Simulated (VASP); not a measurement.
The system is Be3Te2O.

```
Be Te O
1.0
     3.50000    0.00000    0.00000
    -1.75000    3.03109    0.00000
     0.00000    0.00000    9.00000
Be Te O
3 2 1
Cartesian
  0.0000 2.0207 5.1930
  0.0000 0.0000 1.6200
  1.7500 1.0104 8.5500
  1.7500 1.0104 6.2100
  0.0000 2.0207 2.7900
  0.0000 0.0000 0.0000
```

- Program: VASP 6.6.1
- Task: relaxation of cell and atoms
- Functional: PBE
- Potentials or basis: VASP PAW PBE potentials, release 64 (Be, Te, O)
- Cutoff: 600 eV
- k mesh: 4 × 4 × 2
- Occupations: gaussian, width 0.15 eV
- Spin: no spin polarisation

At the start: pressure 7.9 GPa; volume 15.91 Å³/atom.

**Question.** Where does the relaxation end?

**Answer.** Over 8 steps the energy falls by 84.4 meV/atom and the volume is 17.75 Å³/atom (+11.5 %); space group P3m1 (No. 156, to 0.1 Å) before and after.

The path:
```
step  energy change (eV)  largest force (eV/Å)  pressure (GPa)  volume (Å³)
   1              0.0000                0.7811            7.90        95.48
   2             -0.4126                0.7244           -0.69       106.65
   3             -0.4146                0.7585           -1.24       107.60
   4             -0.4859                0.5009           -0.26       107.12
   5             -0.4908                0.6012            0.11       106.94
   6             -0.5016                0.3376           -0.47       106.99
   7             -0.5053                0.0886           -0.29       106.97
   8             -0.5062                0.0503            0.02       106.47
```

Final structure:
```cif
data_structure
_symmetry_space_group_name_H-M 'P 1'
_symmetry_Int_Tables_number 1
_cell_length_a 3.7496
_cell_length_b 3.7496
_cell_length_c 8.7447
_cell_angle_alpha 90.000
_cell_angle_beta 90.000
_cell_angle_gamma 120.000
_cell_volume 106.47
loop_
_atom_site_label
_atom_site_type_symbol
_atom_site_fract_x
_atom_site_fract_y
_atom_site_fract_z
_atom_site_occupancy
Be1 Be 0.33333 0.66667 0.57929 1
Be2 Be 0.00000 0.00000 0.18140 1
Be3 Be 0.66667 0.33333 0.95807 1
Te1 Te 0.66667 0.33333 0.68336 1
Te2 Te 0.33333 0.66667 0.30260 1
O1 O 0.00000 0.00000 0.00226 1
```

Caveat: the k points lie up to 0.48 Å⁻¹ apart in the final cell; the relaxation stopped at a loose force limit of 0.08 eV/Å, so its end isn't a converged minimum.

Run time: the PBE cell relaxation behind this (6 atoms in its input) took 4.3 min of wall time on one MPI rank of Intel Xeon 8481C. Launch command: `mpirun -np 1 vasp_std > vasp.out`. The host was shared with other jobs.
